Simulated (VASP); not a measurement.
The system is BN.

```
B N
1.0
     2.49134    0.00000    0.00000
    -1.24567    2.15756    0.00000
     0.00000    0.00000    4.00106
B N
2 2
Direct
  0.00000 0.00000 0.00000
  0.00000 0.00000 0.50000
  0.33333 0.66667 0.25000
  0.66667 0.33333 0.75000
```

Base run:

| Quantity | Value |
| --- | --- |
| Program | VASP 6.6.1 |
| Functional | r2SCAN |
| Potentials or basis | VASP PAW PBE potentials, release 64 (B, N) |
| Cutoff | 660 eV |
| k mesh | 9 × 9 × 4 |
| Occupations | gaussian, width 0.01 eV |
| Spin | no spin polarisation |

Its results: band gap on the k mesh 1.85 eV, indirect (least direct gap 5.88 eV); pressure 0.4 GPa.

Q: The run is repeated on the same cell with these changes: k mesh from 9 × 9 × 4 to 6 × 6 × 2. What comes out?

A: Band gap on the k mesh 1.79 eV, indirect (least direct gap 6.03 eV); pressure 0.8 GPa.

Caveats: some runs use coarse meshes; the PAW data sets were made with another functional, which shifts forces and pressure a little.

A k mesh can miss the band edges.

Time and hardware: of two timed runs behind this (r2SCAN single point; inputs of 4 atoms), the shorter took 19 s of wall time and the longer 34 s, on one MPI rank of Intel Xeon 6975P-C (Granite Rapids). Launch command: `mpirun -np 1 vasp_std > vasp.out`. The hosts were shared with other jobs, which can slow a run.
